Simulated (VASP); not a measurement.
# Sb (R-3m) in VASP: a series of runs

Runs on Sb. Level: PBEsol. Tasks: relaxation of volume and atoms at fixed shape, single point.

All numbers are computed with VASP 6.6.1; they aren't measurements. Logs are shortened: lines on timing, memory, paths and dates and some standing lists are left out, and cuts for length are marked.

**1. The cell of the first run**

It takes space group R-3m (No. 166, trigonal). The conventional cell has a = 4.308 Å, b = 4.308 Å, c = 11.274 Å, α = 90.00°, β = 90.00°, γ = 120.00°. Sb (site symmetry 3m) has 6 Sb at 2.91 to 3.35 Å within 3.8 Å.

**2. Relaxation of volume and atoms at fixed shape, PBEsol**

INCAR

```
SYSTEM = Sb
PREC = Accurate ; ENCUT = 500
EDIFF = 1E-7 ; ISMEAR = -1
SIGMA = 0.1 ; LREAL = .False.
LASPH = .True. ; NELM = 120
ALGO = Normal ; ISIF = 8
LWAVE = .False. ; LCHARG = .False.
GGA = PS ; IBRION = 2
NSW = 80 ; EDIFFG = -0.03
GGA_COMPAT = .False. ; NELMIN = 4
```

KPOINTS

```
regular mesh
0
Gamma
  6 6 6
  0 0 0
```

POSCAR

```
Sb
1.0
    2.1542000000      1.2437280000      3.7580000000
   -2.1542000000      1.2437280000      3.7580000000
    0.0000000000     -2.4874560000      3.7580000000
Sb
2
Direct
    0.2334900000      0.2334900000      0.2334900000
    0.7665100000      0.7665100000      0.7665100000
```

Potentials or basis: VASP PAW PBE potentials, release 64 (Sb).

Started as:

```console
$ cat potpaw_PBE.64/Sb/POTCAR > POTCAR
$ mpirun -np 1 vasp_std > vasp.out
```

OUTCAR:

```text
SYSTEM = Sb
   PREC = Accurate
   ENCUT = 500
   EDIFF = 1E-7
   ISMEAR = -1
   LREAL = .False.
   LASPH = .True.
   NELM = 120
   ISIF = 8
   GGA = PS
   IBRION = 2
   NSW = 80
   EDIFFG = -0.03
   NELMIN = 4

 ion  position               nearest neighbor table
   1  0.233  0.233  0.233-   2 2.91   2 2.91   2 2.91   2 3.35   2 3.35   2 3.35
   2  0.767  0.767  0.767-   1 2.91   1 2.91   1 2.91   1 3.35   1 3.35   1 3.35

  LATTYP: Found a trigonal (rhomboedric) cell.
 ALAT       =     4.5066618442
 COS(alpha) =     0.5430253418

  Lattice vectors:

 A1 = (   2.1542000000,   1.2437280000,   3.7580000000)
 A2 = (  -2.1542000000,   1.2437280000,   3.7580000000)
 A3 = (   0.0000000000,  -2.4874560000,   3.7580000000)

Analysis of symmetry for initial positions (statically):
=====================================================================
 Subroutine PRICEL returns:
 Original cell was already a primitive cell.

 Routine SETGRP: Setting up the symmetry group for a
 trigonal (rhombohedral) supercell.

 Subroutine GETGRP returns: Found 12 space group operations
 (whereof 12 operations were pure point group operations)
 out of a pool of 12 trial point group operations.

The static configuration has the point symmetry D_3d.

Analysis of symmetry for dynamics (positions and initial velocities):
=====================================================================
 Subroutine PRICEL returns:
 Original cell was already a primitive cell.

 Routine SETGRP: Setting up the symmetry group for a
 trigonal (rhombohedral) supercell.

 Subroutine GETGRP returns: Found 12 space group operations
 (whereof 12 operations were pure point group operations)
 out of a pool of 12 trial point group operations.

The dynamic configuration has the point symmetry D_3d.

 Subroutine INISYM returns: Found 12 space group operations
 (whereof 12 operations are pure point group operations),
 and found     1 'primitive' translations

----------------------------------------------------------------------------------------

                                     Primitive cell

  volume of cell :      60.4115

  direct lattice vectors                    reciprocal lattice vectors
     2.154200000  1.243728000  3.758000000     0.232104726  0.134005720  0.088699663
    -2.154200000  1.243728000  3.758000000    -0.232104726  0.134005720  0.088699663
     0.000000000 -2.487456000  3.758000000     0.000000000 -0.268011441  0.088699663

  length of vectors
     4.506661844  4.506661844  4.506661886     0.282307929  0.282307929  0.282307922

  position of ions in fractional coordinates (direct lattice)
     0.233490000  0.233490000  0.233490000
     0.766510000  0.766510000  0.766510000

  ion indices of the primitive-cell ions
   primitive index   ion index
                 1           1
                 2           2

----------------------------------------------------------------------------------------

 KPOINTS: regular mesh

Automatic generation of k-mesh.
 Grid dimensions read from file:
 generate k-points for:    6    6    6

 Generating k-lattice:

  Cartesian coordinates                     Fractional coordinates (reciprocal lattice)
     0.038684121  0.022334287  0.014783277     0.166666667 -0.000000000  0.000000000
    -0.038684121  0.022334287  0.014783277    -0.000000000  0.166666667  0.000000000
     0.000000000 -0.044668573  0.014783277     0.000000000  0.000000000  0.166666667

  Length of vectors
     0.047051322  0.047051322  0.047051320

  Shift w.r.t. Gamma in fractional coordinates (k-lattice)
     0.000000000  0.000000000  0.000000000

 Subroutine IBZKPT returns following result:
 ===========================================

 Found     32 irreducible k-points:

 Following reciprocal coordinates:
            Coordinates               Weight
  0.000000  0.000000  0.000000      1.000000
  0.166667 -0.000000  0.000000      6.000000
  0.333333 -0.000000  0.000000      6.000000
  0.500000  0.000000  0.000000      3.000000
  0.166667  0.166667  0.000000      6.000000
  0.333333  0.166667  0.000000     12.000000
[... 16 lines left out ...]
  0.500000  0.500000  0.166667      6.000000
 -0.333333  0.500000  0.166667     12.000000
 [... further k-points ...]
   k-points           NKPTS =     32   k-points in BZ     NKDIM =     32   number of bands    NBANDS=      9
   number of dos      NEDOS =    301   number of ions     NIONS =      2
   total plane-waves  NPLWV =  46656
   dimension x,y,z NGX =    36 NGY =   36 NGZ =   36
   dimension x,y,z NGXF=    72 NGYF=   72 NGZF=   72
   ions per type =               2
   NGX,Y,Z   is equivalent  to a cutoff of  13.28, 13.28, 13.28 a.u.
   NGXF,Y,Z  is equivalent  to a cutoff of  26.56, 26.56, 26.56 a.u.
 SYSTEM =  Sb
   PREC   = accura    normal or accurate (medium, high low for compatibility)
   ISTART =      0    job   : 0-new  1-cont  2-samecut
   ICHARG =      2    charge: 1-file 2-atom 10-const
   ISPIN  =      1    spin polarized calculation?
   LNONCOLLINEAR =      F non collinear calculations
   LSORBIT =      F    spin-orbit coupling
   LASPH  =      T    aspherical Exc in radial PAW
   ENCUT  =  500.0 eV  36.75 Ry    6.06 a.u.   8.22  8.22  8.22*2*pi/ulx,y,z
   NELM   =    120;   NELMIN=  4; NELMDL= -5     # of ELM steps
   EDIFF  = 0.1E-06   stopping-criterion for ELM
   LREAL  =      F    real-space projection
   EDIFFG = -.3E-01   stopping-criterion for IOM
   NSW    =     80    number of steps for IOM
   IBRION =      2    ionic relax: 0-MD 1-quasi-New 2-CG
   NFREE  =      1    steps in history (QN), initial steepest desc. (CG)
   ISIF   =      8    stress and relaxation
   ISYM   =      2    0-nonsym 1-usesym 2-fastsym
   POTIM  = 0.5000    time-step for ionic-motion
   TEBEG  =    0.0;   TEEND  =   0.0 temperature during run
   PSTRESS=    0.0 pullay stress
   NELECT =      10.0000    total number of electrons
   NUPDOWN=      -1.0000    fix difference up-down
   EMIN   =  10.00;   EMAX   =-10.00  energy-range for DOS
   EFERMI =   0.00;   METHOD = LEGACY
   ISMEAR =    -1;   SIGMA  =   0.10  broadening in eV -4-tet -1-fermi 0-gaus
   EFERMI_NEDOS =   21; number of points for ismear=-14 and -15
   IALGO  =     38    algorithm
   IMIX   =      4    mixing-type and parameters
     AMIX     =   0.40;   BMIX     =  1.00
     AMIX_MAG =   1.60;   BMIX_MAG =  1.00
  volume/ion in A,a.u.               =      30.21       203.84
  Fermi-wavevector in a.u.,A,eV,Ry     =   0.898880  1.698637 10.993305  0.807985
  Thomas-Fermi vector in A             =   2.021644
   LORBIT       =      0    0 simple, 1 ext, 2 COOP (PROOUT), +10 PAW based schemes
   GGA     = PS    functional components
   LHFCALC =     F    Hartree Fock is set to
   AEXX    =    0.0000 exact exchange contribution
   IVDW    =     0    specifies the selected vdW correction
   LEPSILON=     F    determine dielectric tensor
   LRPA    =     F    only Hartree local field effects (RPA)
 conjugate gradient relaxation of ions
 non-spin polarized calculation
  energy-cutoff  :      500.00
  volume of cell :       60.41
 maximum number of plane-waves:      1554
 NGX is ok and might be reduce to    36

--------------------------------------- Ionic step        1  -------------------------------------------

 number of electron      10.0000000 magnetization

 Free energy of the ion-electron system (eV)
  ---------------------------------------------------
  ext. energy  EPLUGINS =         0.00000000
  ---------------------------------------------------
  free energy    TOTEN  =        -9.13489370 eV

  energy without entropy =       -9.12452588  energy(sigma->0) =       -9.12970979

------------------------ aborting loop because EDIFF is reached ----------------------------------------

  FORCE on cell =-STRESS in cart. coord.  units (eV):
  Direction    XX          YY          ZZ          XY          YZ          ZX
  --------------------------------------------------------------------------------------
  -------------------------------------------------------------------------------------
  Total        0.1252691      0.1252691      0.0191846     -0.0000000      0.0000000      0.0000000
  in kB        3.3222715      3.3222718      0.5087951     -0.0000000      0.0000000      0.0000000
  external PRESSURE =       2.3844462 kB  Pullay stress =       0.0000000 kB
[... 93 lines left out ...]
  energy  without entropy=       -9.1247578412  energy(sigma->0) =       -9.13004801

--------------------------------------- Ionic step        4  -------------------------------------------

 number of electron      10.0000000 magnetization

 Free energy of the ion-electron system (eV)
  ---------------------------------------------------
  ext. energy  EPLUGINS =         0.00000000
  ---------------------------------------------------
  free energy    TOTEN  =        -9.13550737 eV

  energy without entropy =       -9.12472479  energy(sigma->0) =       -9.13011608

 E-fermi :   7.0901     XC(G=0):  -9.6553

 val. band max:        6.8602621980   @ k =   0.5000   0.0000   0.0000
 cond. band min:       7.1444742260   @ k =   0.3333   0.1667   0.1667
 fundamental gap:      0.2842120280
 Fermi energy:         7.0901329299

 k-point     1 :       0.0000    0.0000    0.0000
  band No.  band energies     occupation
      1      -5.6062      2.00000
      2       2.2653      2.00000
      3       5.0295      2.00000
      4       5.3273      2.00000
      5       5.3273      2.00000
      6       9.1973      0.00000
      7       9.7978      0.00000
      8       9.7978      0.00000
      9      12.1524      0.00000
[... 265 lines left out ...]
 k-point    24 :      -0.3333    0.5000    0.1667
  band No.  band energies     occupation
      1      -2.9477      2.00000
      2      -1.5911      2.00000
      3       1.7834      2.00000
      4       2.6825      2.00000
      5       5.2627      2.00000
      6       9.0221      0.00000
      7      10.3473      0.00000
      8      12.7139      0.00000
      9      13.0257      0.00000

 [... further k-points ...]
[... 5 lines left out ...]
  --------------------------------------------------------------------------------------
  -------------------------------------------------------------------------------------
  Total        0.0108860      0.0108860     -0.0941191     -0.0000000      0.0000000      0.0000000
  in kB        0.2879083      0.2879084     -2.4892168     -0.0000000      0.0000000      0.0000000
  external PRESSURE =      -0.6378001 kB  Pullay stress =       0.0000000 kB
[... 17 lines left out ...]
  FREE ENERGIE OF THE ION-ELECTRON SYSTEM (eV)
  ---------------------------------------------------
  free  energy   TOTEN  =        -9.1355073743 eV

  energy  without entropy=       -9.1247247938  energy(sigma->0) =       -9.13011608

 reached required accuracy - stopping structural energy minimisation
```

Run time: 39 s. Hardware: 1 thread of Intel Xeon 8481C, shared host; peak memory 0.2 GiB.

What came out:

* Free energy: -9.1355 eV
* Relaxed volume: 30.29 Å³/atom
* Relaxed cell: a = 4.511 Å, b = 4.511 Å, c = 4.511 Å, α = 57.11°, β = 57.11°, γ = 57.11°
* Space group after relaxing (to 0.1 Å): R-3m (No. 166)
* Energy gained by relaxing: 0.3 meV/atom
* Ionic steps: 4
* Pressure after relaxing: -0.1 GPa
* Largest force after relaxing: 0.021 eV/Å
* Band gap on the k mesh: zero (bands 5 and 6 overlap by 0.28 eV)

Forces in eV/Å, atoms in the order of the input:
```
Sb   0.000  0.000  0.021
Sb   0.000  0.000 -0.021
```

Step by step:
```tsv
step	energy change (eV)	largest force (eV/Å)	pressure (GPa)	volume (Å³)
1	0.0000	0.0856	0.24	60.41
2	-0.0004	0.0098	-0.25	60.81
3	-0.0004	0.0327	-0.11	60.68
4	-0.0006	0.0206	-0.06	60.58
```

Final structure:
```
Sb
1.0
     2.15620    1.24488    3.76148
    -2.15620    1.24488    3.76148
     0.00000   -2.48976    3.76148
Sb
2
Cartesian
  0.0000 0.0000 2.6398
  0.0000 0.0000 8.6446
```

Caveat: the PAW data sets were made with another functional, which shifts forces and pressure a little; spin-orbit coupling is left out, which moves the levels of the heavy elements.

**3. Single point, PBEsol**

INCAR

```
SYSTEM = Sb
PREC     = Accurate       ! precision mode
ENCUT    = 500            ! plane-wave cutoff, eV
EDIFF    = 1E-6           ! SCF threshold, eV
ISMEAR   = -1             ! smearing method
SIGMA    = 0.1            ! smearing width, eV
LREAL    = .False.        ! projectors in reciprocal space
LASPH    = .True.         ! aspherical terms in the spheres
NELM     = 120            ! most SCF steps
ALGO     = Normal         ! electronic algorithm
ISIF     = 2              ! what is computed and relaxed
LWAVE    = .False.        ! write WAVECAR
LCHARG   = .False.        ! write CHGCAR
GGA      = PS             ! functional
NBANDS   = 12             ! bands
GGA_COMPAT= .False.
```

KPOINTS

```
Automatic mesh
0
Gamma
  6 6 6
  0 0 0
```

POSCAR

```
Sb
1.0
    2.1537196406      1.2434506142      3.7571619377
   -2.1537196406      1.2434506142      3.7571619377
    0.0000000000     -2.4869012285      3.7571619377
Sb
2
Direct
    0.2338231574      0.2338231574      0.2338231574
    0.7661768426      0.7661768426      0.7661768426
```

Potentials or basis: VASP PAW PBE potentials, release 64 (Sb).

Started as:

```console
$ cat potpaw_PBE.64/Sb/POTCAR > POTCAR
$ mpirun -np 1 vasp_std > vasp.out
```

OUTCAR:

```text
SYSTEM = Sb
   PREC = Accurate
   ENCUT = 500
   EDIFF = 1E-6
   ISMEAR = -1
   LREAL = .False.
   LASPH = .True.
   NELM = 120
   ISIF = 2
   GGA = PS

 ion  position               nearest neighbor table
   1  0.234  0.234  0.234-   2 2.91   2 2.91   2 2.91   2 3.35   2 3.35   2 3.35
   2  0.766  0.766  0.766-   1 2.91   1 2.91   1 2.91   1 3.35   1 3.35   1 3.35

  LATTYP: Found a trigonal (rhomboedric) cell.
 ALAT       =     4.5056568385
 COS(alpha) =     0.5430253496

  Lattice vectors:

[... 538 lines left out ...]
      7      10.3849      0.00000
      8      12.7808      0.00000
      9      13.0825      0.00000
     10      14.1513      0.00000
     11      16.9319      0.00000
     12      17.7719      0.00000

 [... further k-points ...]
[... 5 lines left out ...]
  --------------------------------------------------------------------------------------
  -------------------------------------------------------------------------------------
  Total        0.1042871      0.1042871     -0.0098631     -0.0000000      0.0000000      0.0000000
  in kB        2.7676563      2.7676563     -0.2617548     -0.0000000      0.0000000      0.0000000
  external PRESSURE =       1.7578526 kB  Pullay stress =       0.0000000 kB

 VOLUME and BASIS-vectors are now :
 -----------------------------------------------------------------------------
  energy-cutoff  :      500.00
  volume of cell :       60.37
      direct lattice vectors                 reciprocal lattice vectors
     2.153719641  1.243450614  3.757161938     0.232156494  0.134035614  0.088719448
    -2.153719641  1.243450614  3.757161938    -0.232156494  0.134035614  0.088719448
     0.000000000 -2.486901228  3.757161938     0.000000000 -0.268071228  0.088719448

 POSITION                                       TOTAL-FORCE (eV/Angst)
 -----------------------------------------------------------------------------------
      0.00000     -0.00000      2.63553         0.000000     -0.000000      0.051122
      0.00000     -0.00000      8.63595         0.000000      0.000000     -0.051122
 -----------------------------------------------------------------------------------
    total drift:                               -0.000000     -0.000000     -0.000000

  FREE ENERGIE OF THE ION-ELECTRON SYSTEM (eV)
  ---------------------------------------------------
  free  energy   TOTEN  =        -9.1353505132 eV

  energy  without entropy=       -9.1246569831  energy(sigma->0) =       -9.13000375
```

OSZICAR:

```text
N       E                     dE             d eps       ncg     rms          rms(c)
DAV:   1     0.354350599100E+02    0.35435E+02   -0.35175E+03   768   0.638E+02
DAV:   2    -0.704600746397E+01   -0.42481E+02   -0.40915E+02  1004   0.109E+02
DAV:   3    -0.913302676050E+01   -0.20870E+01   -0.20764E+01   928   0.267E+01
DAV:   4    -0.915106123043E+01   -0.18034E-01   -0.18032E-01   920   0.301E+00
DAV:   5    -0.915127742021E+01   -0.21619E-03   -0.21619E-03   936   0.367E-01    0.289E+00
DAV:   6    -0.914144338359E+01    0.98340E-02   -0.20456E-03   908   0.264E-01    0.173E+00
DAV:   7    -0.913529849026E+01    0.61449E-02   -0.52998E-03   892   0.415E-01    0.530E-02
DAV:   8    -0.913534547426E+01   -0.46984E-04   -0.14055E-04   920   0.776E-02    0.121E-02
DAV:   9    -0.913535096632E+01   -0.54921E-05   -0.67842E-06   912   0.166E-02    0.411E-03
DAV:  10    -0.913535051323E+01    0.45308E-06   -0.33786E-07   616   0.353E-03
   1 F= -.91353505E+01 E0= -.91300037E+01  d E =-.106935E-01
```

stdout:

```text
POSCAR found type information on POSCAR Sb
 POSCAR found :  1 types and       2 ions
 scaLAPACK will be used
 -----------------------------------------------------------------------------
|                                                                             |
|                                                                             |
|     You enforced a specific xc type in the INCAR file but a different       |
|     I HOPE YOU KNOW WHAT YOU ARE DOING!                                     |
|                                                                             |
 -----------------------------------------------------------------------------

 LDA part: xc-table for (Slater+PW92), standard interpolation
 POSCAR, INCAR and KPOINTS ok, starting setup
 FFT: planning ... GRIDC
 FFT: planning ... GRID_SOFT
 FFT: planning ... GRID
 WAVECAR not read
 entering main loop
```

Wall time 12 s (1 thread of Intel Xeon 8481C, shared host); peak memory 0.2 GiB.

Results:

```
Free energy            : -9.1354 eV
Pressure               : 0.2 GPa
Largest force          : 0.051 eV/Å
Band gap on the k mesh : zero (bands 5 and 6 overlap by 0.29 eV)
```

Forces on the atoms (eV/Å):
```
Sb   0.000  0.000  0.051
Sb   0.000  0.000 -0.051
```

Levels at points of the mesh, in eV from the Fermi level:
| k point | band 2 | band 3 | band 4 | band 5 | band 6 | band 7 | band 8 | band 9 |
| --- | --- | --- | --- | --- | --- | --- | --- | --- |
| (0.00, 0.00, 0.00) | -4.81 | -2.07 | -1.78 | -1.78 | 2.09 | 2.71 | 2.71 | 5.06 |
| (0.50, 0.00, 0.00) | -9.65 | -1.91 | -1.81 | -0.29 | -0.23 | 0.14 | 0.47 | 7.51 |
| (0.50, 0.50, 0.00) | -7.99 | -5.47 | -3.77 | -3.65 | 1.49 | 4.95 | 5.50 | 6.94 |
| (0.50, 0.50, 0.50) | -9.01 | -1.29 | -1.29 | -0.49 | 0.12 | 0.12 | 1.10 | 6.95 |

Caveat: the PAW data sets were made with another functional, which shifts forces and pressure a little; spin-orbit coupling is left out, which moves the levels of the heavy elements.

The gap in the log of VASP goes by the Fermi energy; the results here count the filled bands.